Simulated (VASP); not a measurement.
A run of VASP 6.6.1 is set up as follows.

Contents of INCAR:

```
PREC = Accurate
ENCUT = 500
EDIFF = 1E-6
ISMEAR = 0
SIGMA = 0.01
LREAL = False
LASPH = True
NELM = 120
ALGO = Normal
ISIF = 2
LWAVE = False
LCHARG = False
GGA = CA
NBANDS = 16
GGA_COMPAT = False
```

File KPOINTS:

```
Automatic mesh
0
Gamma
  8 8 8
```

Contents of POSCAR:

```
ZnSe
1.0
    0.0000000000      2.7970408430      2.7970408430
    2.7970408430      0.0000000000      2.7970408430
    2.7970408430      2.7970408430      0.0000000000
Zn Se
1 1
Direct
    0.0000000000      0.0000000000      0.0000000000
    0.7500000000      0.7500000000      0.7500000000
```

Potentials or basis: VASP PAW LDA potentials, release 64 (Zn, Se).

Run with:

```bash
$ cat potpaw_LDA.64/Zn/POTCAR potpaw_LDA.64/Se/POTCAR > POTCAR
$ mpirun -np 1 vasp_std > vasp.out
```

Q: Predict the pressure.

A: -0.6 GPa.

Q: What does it give for the band gap on the k mesh?

A: 1.23 eV.

The LDA single point behind this (2 atoms in its input) needed 20 s (wall time) on one MPI rank of AMD EPYC (Zen 3). The host was shared with other jobs, which can slow a run.
